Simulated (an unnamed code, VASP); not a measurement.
VO2: VASP beside the unnamed code

File INCAR:

```
SYSTEM = VO2
PREC = Accurate ; ENCUT = 600
EDIFF = 1E-6 ; ISMEAR = -1
SIGMA = 0.1 ; LREAL = .False.
LASPH = .True. ; NELM = 200
ALGO = Normal ; ISIF = 2
LWAVE = .False. ; LCHARG = .False.
ISPIN = 2 ; MAGMOM = 1 1 0 0 0 0
LORBIT = 11 ; LMAXMIX = 4
GGA = B5 ; ALDAX = 1.0
AGGAX = 1.0 ; AGGAC = 1.0
ALDAC = 0.0 ; NBANDS = 38
GGA_COMPAT = .False.
```

KPOINTS

```
regular mesh
0
Gamma
  5 5 7
  0 0 0
```

POSCAR

```
VO2
1.0
    4.5300000000      0.0000000000      0.0000000000
    0.0000000000      4.5300000000      0.0000000000
    0.0000000000      0.0000000000      2.8690000000
V O
2 4
Direct
    0.0000000000      0.0000000000      0.0000000000
    0.5000000000      0.5000000000      0.5000000000
    0.3050000000      0.3050000000      0.0000000000
    0.1950000000      0.8050000000      0.5000000000
    0.6950000000      0.6950000000      0.0000000000
    0.8050000000      0.1950000000      0.5000000000
```

Input for the unnamed code:

```yaml
crystal:
  lattice:
    - [4.53, 0.0, 0.0]
    - [0.0, 4.53, 0.0]
    - [0.0, 0.0, 2.869]
  atoms:
    - { symbol: V, position: [0.0, 0.0, 0.0] }
    - { symbol: V, position: [0.5, 0.5, 0.5] }
    - { symbol: O, position: [0.305, 0.305, 0.0] }
    - { symbol: O, position: [0.195, 0.805, 0.5] }
    - { symbol: O, position: [0.695, 0.695, 0.0] }
    - { symbol: O, position: [0.805, 0.195, 0.5] }
kpoints:
  mp_grid:
    grid: [5, 5, 7]
hamiltonian:
  xc: blyp
magnetization:
  spin_polarized: true
  per_species:
    V: 1.0
scf:
  occupations:
    method: fermi_dirac
    width: 0.1
output:
  stress: true
```

Alike in both runs: task single point; functional BLYP; k mesh 5 × 5 × 7; occupations fermi-dirac, width 0.1 eV; collinear spin.

```csv
,VASP,unnamed code
version,VASP 6.6.1,unnamed code
potentials or method,"VASP PAW PBE potentials, release 64 (V_sv, O), cutoff 600 eV","plane waves, PAW"
valence electrons in the cell,50,50
```

VASP gave:

| Item | Value |
| --- | --- |
| pressure (GPa) | 12.4 |
| traceless stress, the component that is largest in VASP (GPa) | -0.87 |
| net moment per atom (μB) | 0.33 |
| size of the moment on the site where the two differ most (μB) | 1.02 |

Task: Estimate the unnamed code's values.

Result: Pressure (GPa): 11.5; traceless stress, the component that is largest in VASP (GPa): -1.37; net moment per atom (μB): 0.33; size of the moment on the site where the two differ most (μB): 0.81.

VASP's potentials were made for PBE, not for BLYP. Site moments also hang on the region over which each program counts them.

Run times:

- unnamed code: 7.3 s of wall time on 1 thread of an Arm Neoverse V1.

Each time is that of a single run on a shared host, so it is rough. A time includes anything else that the run computed. The unnamed code was a development build.
